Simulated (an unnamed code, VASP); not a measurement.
**One calculation of Fe, two programs**

The input INCAR:

```
SYSTEM = Fe
ALGO = Normal
EDIFF = 1E-8
ENCUT = 520
GGA = PE
ISIF = 2
ISMEAR = -1
ISPIN = 2
LASPH = .TRUE.
LCHARG = .FALSE.
LEFG = .TRUE.
LMAXMIX = 4
LORBIT = 11
LREAL = .FALSE.
LWAVE = .FALSE.
MAGMOM = 3
NBANDS = 14
NELM = 150
PREC = Accurate
SIGMA = 0.05
```

Contents of KPOINTS:

```
k-points
0
G
  16 16 16
  0 0 0
```

The input POSCAR:

```
Fe
1.0
    0.0000000000      1.9672918273      1.9909647747
    1.5181582831      0.0000000000      1.9909647747
    1.5181582831      1.9672918273      0.0000000000
Fe
1
Direct
    0.0000000000      0.0000000000      0.0000000000
```

Input for the unnamed code:

```yaml
crystal:
  lattice:
    - [0.0, 1.9672918273, 1.9909647747]
    - [1.5181582831, 0.0, 1.9909647747]
    - [1.5181582831, 1.9672918273, 0.0]
  atoms:
    - { symbol: Fe, position: [0.0, 0.0, 0.0], spin: 3.0 }
magnetization:
  spin_polarized: true
kpoints:
  mp_grid: { grid: [16, 16, 16] }
scf:
  occupations: { method: fermi_dirac, width: 0.05 }
hamiltonian:
  xc: pbe
  pseudopotentials: { kind: all_electron, datasets: crystal }
output:
  forces: true
  stress: true
  eigenvalues: true
  efg: { contact_densities: true }
```

Change from the starting cell: volume scaled by 1.04, crystal datasets.

Alike in both runs: task electric field gradients; functional PBE; k mesh 16 × 16 × 16; occupations fermi-dirac, width 0.05 eV; collinear spin.

```csv
,VASP,unnamed code
version,VASP 6.6.1,unnamed code
potentials or method,"VASP PAW PBE potentials, release 64 (Fe), cutoff 520 eV","all-electron PAW with datasets made for the crystal, scalar-relativistic"
```

The unnamed code gave:

| Quantity | Value |
| --- | --- |
| pressure (GPa) | -7.0 |
| traceless stress, the component that is largest in VASP (GPa) | -4.74 |
| net moment per atom (μB) | 2.28 |
| size of the moment on the site where the two differ most (μB) | 2.33 |
| size of Vzz on the site where it differs most (V/Å²) | 6.0 |

Problem. What did VASP give for the same quantities?

Solution. Pressure (GPa): -6.5; traceless stress, the component that is largest in VASP (GPa): -4.64; net moment per atom (μB): 2.31; size of the moment on the site where the two differ most (μB): 2.31; size of Vzz on the site where it differs most (V/Å²): 5.0.

Site moments also hang on the region over which each program counts them. The unnamed code ran all-electron here, and VASP with PAW potentials. The unnamed code's warnings: printed levels off.

Cost of the runs:

- unnamed code: 83 s of wall time on 1 thread of an Arm Neoverse V1, started by `dft run input.yaml --threads 1 --pin off --max-ram 3072MiB --backend cpu --events-out ev --progress --plain --runs-dir out`.

Each time is that of a single run on a shared host, so it is rough. A run may also have computed things that aren't shown. The unnamed code was a development build.
